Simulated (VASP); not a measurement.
# In2O3 (a cell with a defect) in VASP: notebook, part 2 of 2

VASP 6.6.1. The steps go on from the part before.

## (3) Single point, PBE

File INCAR:

```
SYSTEM = In2O3
PREC = Accurate
ENCUT = 520
EDIFF = 1E-6
ISMEAR = 0
SIGMA = 0.03
LREAL = Auto
LASPH = .True.
NELM = 100
ALGO = Normal
ISIF = 2
LWAVE = .False.
LCHARG = .False.
GGA = PE
NBANDS = 202
NELECT = 352.5
LUSENCCL = .False.
```

File KPOINTS:

```
regular mesh
0
Gamma
  4 4 4
  0 0 0
```

File POSCAR:

```
In2O3
1.0
   -5.0585000000      5.0585000000      5.0585000000
    5.0585000000     -5.0585000000      5.0585000000
    5.0585000000      5.0585000000     -5.0585000000
In O
16 24
Direct
    0.5000000000      0.5000000000      0.5000000000
    0.5000000000      0.0000000000      0.0000000000
    0.0000000000      0.5000000000      0.0000000000
    0.0000000000      0.0000000000      0.5000000000
    0.2500000000      0.7163000000      0.4663000000
    0.7500000000      0.7837000000      0.0337000000
    0.4663000000      0.2500000000      0.7163000000
    0.0337000000      0.7500000000      0.7837000000
    0.7163000000      0.4663000000      0.2500000000
    0.7837000000      0.0337000000      0.7500000000
    0.7500000000      0.2837000000      0.5337000000
    0.2500000000      0.2163000000      0.9663000000
    0.5337000000      0.7500000000      0.2837000000
    0.9663000000      0.2500000000      0.2163000000
    0.2837000000      0.5337000000      0.7500000000
    0.2163000000      0.9663000000      0.2500000000
    0.5354000000      0.7708000000      0.5470000000
    0.7238000000      0.9884000000      0.9530000000
    0.9646000000      0.5116000000      0.2354000000
    0.7762000000      0.7292000000      0.2646000000
    0.5470000000      0.5354000000      0.7708000000
    0.9530000000      0.7238000000      0.9884000000
    0.2354000000      0.9646000000      0.5116000000
    0.2646000000      0.7762000000      0.7292000000
    0.7708000000      0.5470000000      0.5354000000
    0.9884000000      0.9530000000      0.7238000000
    0.5116000000      0.2354000000      0.9646000000
    0.7292000000      0.2646000000      0.7762000000
    0.4646000000      0.2292000000      0.4530000000
    0.2762000000      0.0116000000      0.0470000000
    0.0354000000      0.4884000000      0.7646000000
    0.2238000000      0.2708000000      0.7354000000
    0.4530000000      0.4646000000      0.2292000000
    0.0470000000      0.2762000000      0.0116000000
    0.7646000000      0.0354000000      0.4884000000
    0.7354000000      0.2238000000      0.2708000000
    0.2292000000      0.4530000000      0.4646000000
    0.0116000000      0.0470000000      0.2762000000
    0.4884000000      0.7646000000      0.0354000000
    0.2708000000      0.7354000000      0.2238000000
```

Potentials or basis: VASP PAW PBE potentials, release 64 (In_d, O).

Launch:

```bash
> cat potpaw_PBE.64/In_d/POTCAR potpaw_PBE.64/O/POTCAR > POTCAR
> mpirun -np 1 vasp_std > vasp.out
```

OUTCAR:

```text
SYSTEM = In2O3
   PREC = Accurate
   ENCUT = 520
   EDIFF = 1E-6
   ISMEAR = 0
   LREAL = Auto
   LASPH = .True.
   NELM = 100
   ISIF = 2
   GGA = PE
   NELECT = 352.5

 ion  position               nearest neighbor table
   1  0.500  0.500  0.500-  17 2.16  21 2.16  25 2.16  29 2.16  33 2.16  37 2.16   5 3.34   7 3.34
                             9 3.34  11 3.34  13 3.34  15 3.34   8 3.83  10 3.83   6 3.83  12 3.83
   2  0.500  0.000  0.000-  18 2.16  30 2.16  27 2.16  39 2.16  36 2.16  24 2.16   6 3.34   8 3.34
                             9 3.34  12 3.34  14 3.34  15 3.34  13 3.83   7 3.83  10 3.83  16 3.83
   3  0.000  0.500  0.000-  22 2.16  34 2.16  31 2.16  19 2.16  28 2.16  40 2.16   5 3.34   8 3.34
                            10 3.34  11 3.34  14 3.34  16 3.34  12 3.83   9 3.83  15 3.83   6 3.83
   4  0.000  0.000  0.500-  26 2.16  38 2.16  20 2.16  32 2.16  35 2.16  23 2.16   6 3.34   7 3.34
                            10 3.34  12 3.34  13 3.34  16 3.34   5 3.83   8 3.83  14 3.83  15 3.83
   5  0.250  0.716  0.466-  23 2.13  24 2.13  19 2.19  17 2.19  37 2.25  40 2.25   1 3.34   3 3.34
                            15 3.36  14 3.36  13 3.36  16 3.36   2 3.83   4 3.83   7 3.84   8 3.84
   6  0.750  0.784  0.034-  21 2.13  22 2.13  18 2.19  20 2.19  38 2.25  39 2.25   2 3.34   4 3.34
                            16 3.36  14 3.36  15 3.36  13 3.36   3 3.83   1 3.83   7 3.84   8 3.84
   7  0.466  0.250  0.716-  27 2.13  28 2.13  23 2.19  21 2.19  29 2.25  32 2.25   1 3.34   4 3.34
                            15 3.36  16 3.36  11 3.36  12 3.36   2 3.83   3 3.83   6 3.84   9 3.84
   8  0.034  0.750  0.784-  25 2.13  26 2.13  22 2.19  24 2.19  30 2.25  31 2.25   2 3.34   3 3.34
                            15 3.36  16 3.36  11 3.36  12 3.36   4 3.83   1 3.83   9 3.84  10 3.84
   9  0.716  0.466  0.250-  19 2.13  20 2.13  27 2.19  25 2.19  33 2.25  36 2.25   1 3.34   2 3.34
[... 37 lines left out ...]
  39  0.488  0.765  0.035-  13 2.13   2 2.16  15 2.19   6 2.25
  40  0.271  0.735  0.224-  13 2.13   3 2.16  16 2.19   5 2.25

  LATTYP: Found a body centered cubic cell.
 ALAT       =    10.1170000000

  Lattice vectors:

 A1 = (  -5.0585000000,   5.0585000000,   5.0585000000)
 A2 = (   5.0585000000,  -5.0585000000,   5.0585000000)
 A3 = (   5.0585000000,   5.0585000000,  -5.0585000000)

Analysis of symmetry for initial positions (statically):
=====================================================================
 Subroutine PRICEL returns:
 Original cell was already a primitive cell.

 Routine SETGRP: Setting up the symmetry group for a
 body centered cubic supercell.

 Subroutine GETGRP returns: Found 24 space group operations
 (whereof  6 operations were pure point group operations)
 out of a pool of 48 trial point group operations.

The static configuration has the point symmetry S_6 .
 The point group associated with its full space group is T_h .

Analysis of symmetry for dynamics (positions and initial velocities):
=====================================================================
 Subroutine PRICEL returns:
 Original cell was already a primitive cell.

 Routine SETGRP: Setting up the symmetry group for a
 body centered cubic supercell.

 Subroutine GETGRP returns: Found 24 space group operations
 (whereof  6 operations were pure point group operations)
 out of a pool of 48 trial point group operations.

The dynamic configuration has the point symmetry S_6 .
 The point group associated with its full space group is T_h .

 Subroutine INISYM returns: Found 24 space group operations
 (whereof  6 operations are pure point group operations),
 and found     1 'primitive' translations

[... 137 lines left out ...]
   total plane-waves  NPLWV = 343000
   dimension x,y,z NGX =    70 NGY =   70 NGZ =   70
   dimension x,y,z NGXF=   140 NGYF=  140 NGZF=  140
   ions per type =              16  24
   NGX,Y,Z   is equivalent  to a cutoff of  13.28, 13.28, 13.28 a.u.
   NGXF,Y,Z  is equivalent  to a cutoff of  26.56, 26.56, 26.56 a.u.
 SYSTEM =  In2O3
   PREC   = accura    normal or accurate (medium, high low for compatibility)
   ISTART =      0    job   : 0-new  1-cont  2-samecut
   ICHARG =      2    charge: 1-file 2-atom 10-const
   ISPIN  =      1    spin polarized calculation?
   LNONCOLLINEAR =      F non collinear calculations
   LSORBIT =      F    spin-orbit coupling
   LASPH  =      T    aspherical Exc in radial PAW
   ENCUT  =  520.0 eV  38.22 Ry    6.18 a.u.  16.29 16.29 16.29*2*pi/ulx,y,z
   NELM   =    100;   NELMIN=  2; NELMDL= -5     # of ELM steps
   EDIFF  = 0.1E-05   stopping-criterion for ELM
   LREAL  =      T    real-space projection
   EDIFFG = 0.1E-04   stopping-criterion for IOM
   NSW    =      0    number of steps for IOM
   IBRION =     -1    ionic relax: 0-MD 1-quasi-New 2-CG
   NFREE  =      0    steps in history (QN), initial steepest desc. (CG)
   ISIF   =      2    stress and relaxation
   ISYM   =      2    0-nonsym 1-usesym 2-fastsym
   POTIM  = 0.5000    time-step for ionic-motion
   TEBEG  =    0.0;   TEEND  =   0.0 temperature during run
   PSTRESS=    0.0 pullay stress
   NELECT =     352.5000    total number of electrons
   NUPDOWN=      -1.0000    fix difference up-down
   EMIN   =  10.00;   EMAX   =-10.00  energy-range for DOS
   EFERMI =   0.00;   METHOD = LEGACY
   ISMEAR =     0;   SIGMA  =   0.03  broadening in eV -4-tet -1-fermi 0-gaus
   EFERMI_NEDOS =   21; number of points for ismear=-14 and -15
   IALGO  =     38    algorithm
   IMIX   =      4    mixing-type and parameters
     AMIX     =   0.40;   BMIX     =  1.00
     AMIX_MAG =   1.60;   BMIX_MAG =  1.00
  volume/ion in A,a.u.               =      12.94        87.35
  Fermi-wavevector in a.u.,A,eV,Ry     =   1.440189  2.721562 28.220442  2.074144
  Thomas-Fermi vector in A             =   2.558961
   LORBIT       =      0    0 simple, 1 ext, 2 COOP (PROOUT), +10 PAW based schemes
   GGA     = PE    functional components
   LHFCALC =     F    Hartree Fock is set to
   AEXX    =    0.0000 exact exchange contribution
   IVDW    =     0    specifies the selected vdW correction
   LEPSILON=     F    determine dielectric tensor
   LRPA    =     F    only Hartree local field effects (RPA)
 non-spin polarized calculation
 Gauss-broadening in eV      SIGMA  =   0.03
  energy-cutoff  :      520.00
  volume of cell :      517.76
 maximum number of plane-waves:     13990
 NGX is ok and might be reduce to    70

 number of electron     352.5000043 magnetization

 Free energy of the ion-electron system (eV)
  ---------------------------------------------------
  ext. energy  EPLUGINS =         0.00000000
  ---------------------------------------------------
  free energy    TOTEN  =      -218.50906490 eV

  energy without entropy =     -218.50747812  energy(sigma->0) =     -218.50827151

 E-fermi :   7.9608     XC(G=0): -11.0541

 val. band max:        7.4765870427   @ k =   0.2500   0.0000   0.0000
 cond. band min:       7.9608434034   @ k =  -0.2500   0.2500   0.2500
 fundamental gap:      0.4842563607
 Fermi energy:         7.9608434034

 k-point     1 :       0.0000    0.0000    0.0000
  band No.  band energies     occupation
      1     -12.2686      2.00000
      2     -11.6434      2.00000
      3     -11.6434      2.00000
      4     -11.5931      2.00000
      5     -11.5931      2.00000
      6     -11.5931      2.00000
[... 1517 lines left out ...]
    187      11.9700      0.00000
    188      12.2008      0.00000
 [bands above 188 left out]

------------------------ aborting loop because EDIFF is reached ----------------------------------------

  FORCE on cell =-STRESS in cart. coord.  units (eV):
  Direction    XX          YY          ZZ          XY          YZ          ZX
  --------------------------------------------------------------------------------------
  -------------------------------------------------------------------------------------
  Total       36.0418417     36.0418417     36.0418417     -0.0000000      0.0000000      0.0000000
  in kB      111.5301544    111.5301544    111.5301544     -0.0000000      0.0000000      0.0000000
  external PRESSURE =     111.5301544 kB  Pullay stress =       0.0000000 kB

 VOLUME and BASIS-vectors are now :
 -----------------------------------------------------------------------------
  energy-cutoff  :      520.00
  volume of cell :      517.76
      direct lattice vectors                 reciprocal lattice vectors
    -5.058500000  5.058500000  5.058500000     0.000000000  0.098843531  0.098843531
     5.058500000 -5.058500000  5.058500000     0.098843531  0.000000000  0.098843531
     5.058500000  5.058500000 -5.058500000     0.098843531  0.098843531  0.000000000

 POSITION                                       TOTAL-FORCE (eV/Angst)
 -----------------------------------------------------------------------------------
      2.52925      2.52925      2.52925        -0.000000     -0.000000     -0.000000
     -2.52925      2.52925      2.52925        -0.000000     -0.000000     -0.000000
      2.52925     -2.52925      2.52925        -0.000000     -0.000000     -0.000000
      2.52925      2.52925     -2.52925        -0.000000     -0.000000     -0.000000
      4.71756      0.00000      2.52925         0.034115     -0.000000     -0.000000
      0.34094      0.00000      7.58775        -0.034115     -0.000000     -0.000000
[... 32 lines left out ...]
      1.57623     -1.21809      6.15923        -0.167753      0.252487     -0.117240
      3.48227     -1.21809      3.95777         0.167753      0.252487      0.117240
 -----------------------------------------------------------------------------------
    total drift:                                0.000000      0.000000      0.000000

  FREE ENERGIE OF THE ION-ELECTRON SYSTEM (eV)
  ---------------------------------------------------
  free  energy   TOTEN  =      -218.5090649022 eV

  energy  without entropy=     -218.5074781190  energy(sigma->0) =     -218.50827151
```

Run time: 4.4 min. Hardware: 1 × NVIDIA H100 80GB with 1 thread of Intel Xeon Platinum 8481C at 2.70GHz (Sapphire Rapids), shared host; peak memory 1.8 GiB.

Results:

- Free energy: -218.5091 eV
- Largest force: 0.325 eV/Å

Forces on the atoms (eV/Å):
```
In   0.000  0.000  0.000
In   0.000  0.000  0.000
In   0.000  0.000  0.000
In   0.000  0.000  0.000
In   0.034  0.000  0.000
In  -0.034  0.000  0.000
In   0.000  0.034  0.000
In   0.000 -0.034  0.000
In   0.000  0.000  0.034
In   0.000  0.000 -0.034
In  -0.034  0.000  0.000
In   0.034  0.000  0.000
In   0.000 -0.034  0.000
In   0.000  0.034  0.000
In   0.000  0.000 -0.034
In   0.000  0.000  0.034
O    0.117 -0.168  0.252
O   -0.117  0.168  0.252
O    0.117  0.168 -0.252
O   -0.117 -0.168 -0.252
O    0.252  0.117 -0.168
O    0.252 -0.117  0.168
O   -0.252  0.117  0.168
O   -0.252 -0.117 -0.168
O   -0.168  0.252  0.117
O    0.168  0.252 -0.117
O    0.168 -0.252  0.117
O   -0.168 -0.252 -0.117
O   -0.117  0.168 -0.252
O    0.117 -0.168 -0.252
O   -0.117 -0.168  0.252
O    0.117  0.168  0.252
O   -0.252 -0.117  0.168
O   -0.252  0.117 -0.168
O    0.252 -0.117 -0.168
O    0.252  0.117  0.168
O    0.168 -0.252 -0.117
O   -0.168 -0.252  0.117
O   -0.168  0.252 -0.117
O    0.168  0.252  0.117
```

Caveat: the cell carries a net charge on a neutralising background, which shifts energy and pressure; the cell is charged against a uniform background, so pressure and absolute levels hang on convention; spin-orbit coupling is left out, which moves the levels of the heavy elements.
